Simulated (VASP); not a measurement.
Wanted: the native input for a VASP 6.6.1 run.

```
Task                   : relaxation of cell and atoms
Functional             : r2SCAN
Potentials or basis    : VASP PAW PBE potentials, release 64 (Li_sv, F_h)
Cutoff                 : 1490 eV
k mesh                 : 10 × 10 × 10
Occupations            : fermi-dirac, width 0.005 eV
Spin                   : no spin polarisation
Dipole correction      : no
Further INCAR settings : ALGO = Normal; EDIFF = 1e-07; IBRION = 2; EDIFFG = -0.002; NSW = 100; ISIF = 3
```

The system is LiF.

```
CELL_PARAMETERS angstrom
0.00000 2.01400 2.01400
2.01400 0.00000 2.01400
2.01400 2.01400 0.00000
ATOMIC_POSITIONS crystal
Li 0.00000 0.00000 0.00000
F 0.50000 0.50000 0.50000
```

One way to write it, as run:

POSCAR

```
LiF
1.0
    0.0000000000      2.0140000000      2.0140000000
    2.0140000000      0.0000000000      2.0140000000
    2.0140000000      2.0140000000      0.0000000000
Li F
1 1
Direct
    0.0000000000      0.0000000000      0.0000000000
    0.5000000000      0.5000000000      0.5000000000
```

INCAR.step1

```
SYSTEM = LiF
PREC = Accurate
ENCUT = 1490
ISMEAR = -1
SIGMA = 0.005
LREAL = .FALSE.
LASPH = .TRUE.
NELM = 120
GGA = PE
ALGO = Normal
EDIFF = 1E-5
LWAVE = .TRUE.
LCHARG = .FALSE.
GGA_COMPAT = .FALSE.
IBRION = 2
ISIF = 3
EDIFFG = -0.005
NELMIN = 4
NSW = 100
```

INCAR.step2

```
SYSTEM = LiF
PREC = Accurate
ENCUT = 1490
EDIFF = 1E-7
ISMEAR = -1
SIGMA = 0.005
LREAL = .FALSE.
LASPH = .TRUE.
NELM = 120
ALGO = Normal
ISIF = 3
LWAVE = .FALSE.
LCHARG = .FALSE.
METAGGA = R2SCAN
LMIXTAU = .TRUE.
IBRION = 2
NSW = 100
EDIFFG = -0.002
ISTART = 1
GGA_COMPAT = .FALSE.
NELMIN = 4
```

KPOINTS

```
Automatic mesh
0
G
  10 10 10
  0 0 0
```

Potentials or basis: VASP PAW PBE potentials, release 64 (Li_sv, F_h).

Command:

```console
$ cat potpaw_PBE.64/Li_sv/POTCAR potpaw_PBE.64/F_h/POTCAR > POTCAR
$ cp INCAR.step1 INCAR
$ mpirun -np 1 vasp_std > vasp.out
$ cp INCAR.step2 INCAR
$ mpirun -np 1 vasp_std > vasp.out
```

Results of the run:

| Property | Result |
| --- | --- |
| Relaxed volume | 7.87 Å³/atom |
| Relaxed cell | a = 2.813 Å, b = 2.813 Å, c = 2.813 Å, α = 60.00°, β = 60.00°, γ = 60.00° |
| Space group after relaxing (to 0.1 Å) | Fm-3m (No. 225) |
| Energy gained by relaxing | 2.9 meV/atom |
| Ionic steps | 4 |
| Pressure after relaxing | 0.0 GPa |
| Band gap on the k mesh | 10.63 eV |

Caveat: the PAW data sets were made with another functional, which shifts forces and pressure a little.

Wall time 4.1 min on 1 thread of Intel(R) Xeon(R) Platinum 8488C (Sapphire Rapids), on a shared host, peak memory 0.23 GiB.
